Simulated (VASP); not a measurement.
Li2Zr2O3, 7 atoms in the cell. The structure is tetragonal, space group P4/mmm (No. 123). Conventional cell: a = 4.460 Å, b = 4.460 Å, c = 4.235 Å, α = 90.00°, β = 90.00°, γ = 90.00°. Within 2.8 Å of Li (site symmetry mmm) lie 4 O at 2.12 to 2.23 Å. Within 2.8 Å of Zr (site symmetry 4/mmm) lie 6 O at 2.12 to 2.23 Å. Zr (site symmetry 4/mmm) has 4 O at 2.23 Å within 2.9 Å. Within 2.8 Å of O (site symmetry mmm) lie 2 Li at 2.12 Å and 4 Zr at 2.23 Å. Within 2.8 Å of O (site symmetry 4/mmm) lie 2 Zr at 2.12 Å and 4 Li at 2.23 Å. 

* Program: VASP 6.6.1
* Task: single point
* Functional: PBE
* Potentials or basis: VASP PAW PBE potentials, release 64 (Li_sv, Zr_sv, O)
* Cutoff: 750 eV
* k mesh: 3 × 3 × 3
* Occupations: gaussian, width 0.15 eV
* Spin: no spin polarisation
* Dipole correction: no
* Further INCAR settings: ALGO = Normal; EDIFF = 1e-06; NBANDS = 33

Potentials or basis: VASP PAW PBE potentials, release 64 (Li_sv, Zr_sv, O).

Launch:

```bash
$ cat potpaw_PBE.64/Li_sv/POTCAR potpaw_PBE.64/Zr_sv/POTCAR potpaw_PBE.64/O/POTCAR > POTCAR
$ mpirun -np 1 vasp_std > vasp.out
```

Hardware: 1 thread of Intel(R) Xeon(R) Processor (Emerald Rapids), with other jobs on the host.

How long does it take, and how much memory?

It took 27 s on 1 thread of Intel(R) Xeon(R) Processor (Emerald Rapids), with other jobs on the host, peak memory 0.25 GiB. Counts: scf iterations 14, k points 6.
